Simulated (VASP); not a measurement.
Wanted: the native input for a VASP 6.6.1 run.

```
Task                   : electric field gradients
Functional             : PBE
Potentials or basis    : VASP PAW PBE potentials, release 64 (B)
Cutoff                 : 420 eV
k mesh                 : 18 × 18 × 18
Occupations            : gaussian, width 0.05 eV
Spin                   : non-collinear spin, zero start, spin-orbit coupling
Starting moments       : [[0.0, 0.0, 0.0]] μB
Dipole correction      : no
Further INCAR settings : ALGO = Normal; EDIFF = 1e-08; NBANDS = 14
```

The structure of B lies in POSCAR:

```
B
1.0
   -1.1538004910      1.1538004910      1.1538004910
    1.1538004910     -1.1538004910      1.1538004910
    1.1538004910      1.1538004910     -1.1538004910
B
1
Direct
    0.0000000000      0.0000000000      0.0000000000
```

This isn't the form of B at room conditions, which is rhombohedral.

These files were run (other wordings do the same):

INCAR

```
SYSTEM = B
  ALGO = Normal
  EDIFF = 1E-8
  ENCUT = 420
  GGA = PE
  GGA_COMPAT = .False.
  ISIF = 2
  ISMEAR = 0
  LASPH = .True.
  LCHARG = .False.
  LEFG = .True.
  LNONCOLLINEAR = .True.
  LORBIT = 11
  LORBMOM = .True.
  LREAL = .False.
  LSORBIT = .True.
  LWAVE = .False.
  MAGMOM = 0 0 0
  NBANDS = 14
  NELM = 200
  PREC = Accurate
  SIGMA = 0.05
```

KPOINTS

```
k-points
0
Gamma
  18 18 18
  0 0 0
```

Potentials or basis: VASP PAW PBE potentials, release 64 (B).

The run is started by

```console
$ cat potpaw_PBE.64/B/POTCAR > POTCAR
$ mpirun -np 1 vasp_ncl > vasp.out
```

It gave:

```
Pressure                                              : -0.2 GPa
Net moment                                            : 0.00 μB per cell
Largest electric field gradient by atom               : under 0.05 V/Å² on every atom
Valence electrons inside the program's atomic spheres : B 1.73
```

It took 16 s on 1 thread of Intel Xeon 8481C, with other jobs on the host, peak memory 0.13 GiB.
